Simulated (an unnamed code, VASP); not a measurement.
## Two plane-wave programs on Au

File INCAR:

```
ALGO     = Normal         # electronic algorithm
EDIFF    = 1E-6           # SCF threshold, eV
ENCUT    = 520            # plane-wave cutoff, eV
ISIF     = 2              # what is computed and relaxed
ISMEAR   = -1             # smearing method
LASPH    = True           # aspherical terms in the spheres
LCHARG   = False          # write CHGCAR
LREAL    = False          # projectors in reciprocal space
LWAVE    = False          # write WAVECAR
NBANDS   = 12             # bands
NELM     = 60             # most SCF steps
PREC     = Accurate       # precision mode
SIGMA    = 0.1            # smearing width, eV
```

The input KPOINTS:

```
k-points
0
Gamma
  13 13 13
```

POSCAR

```
Au
1.0
    2.5942296744      0.0000000000      0.0000000000
    0.0000000000      2.5942296744      0.0000000000
    0.0000000000      0.0000000000      2.5942296744
Au
1
Direct
    0.0000000000      0.0000000000      0.0000000000
```

Input for the unnamed code:

```yaml
crystal:
  lattice:
    - [2.5942296744, 0.0, 0.0]
    - [0.0, 2.5942296744, 0.0]
    - [0.0, 0.0, 2.5942296744]
  atoms:
    - { symbol: Au, position: [0.0, 0.0, 0.0] }
hamiltonian:
  xc: lda
  pseudopotentials:
    kind: paw
    paw:
      Au: "pseudopotentials/Au.paw"
basis:
  ecutwfc: 420
  fft_grid_basis: typed
kpoints:
  mp_grid: { grid: [13, 13, 13], shift: [0, 0, 0] }
magnetization:
  spin_polarized: false
scf:
  occupations: { method: fermi_dirac, width: 0.1 }
  lower_state_search: "off"
output:
  stress: true
  write_density: true
  write_potential: true
  elf: true
  volumetric_format: npy
```

Alike in both runs: task single point; functional LDA; k mesh 13 × 13 × 13; occupations fermi-dirac, width 0.1 eV; no spin polarisation.

|  | VASP | unnamed code |
| --- | --- | --- |
| version | VASP 6.6.1 | unnamed code |
| potentials or method | VASP PAW LDA potentials, release 64 (Au), cutoff 520 eV | plane waves (420 eV) with PAW, scalar-relativistic |
| valence electrons in the cell | 11 | 19 |

VASP gave:

```
pressure (GPa) : 16.3
```

Question: What did the unnamed code give for the same quantities?

Answer: Pressure (GPa): 15.6.

LDA's correlation is that of Perdew and Zunger in VASP and of Perdew and Wang (1992) in the unnamed code. VASP's potentials hold 11 valence electrons a cell and the unnamed code's 19, so a difference there can come from the potentials and not from the codes.

Neither program's run includes spin-orbit coupling.

Time and hardware:

- unnamed code: 0.99 s of wall time on 2 threads of an Arm Neoverse V1, started by `dft run input.yaml --threads 2 --pin off --max-ram 5120MiB --backend cpu --events-out ev --progress --plain --runs-dir out`.

Each time is that of a single run on a shared host, so it is rough. A run may also have computed things that aren't shown. The unnamed code was a development build. These times show the scale of the cost.
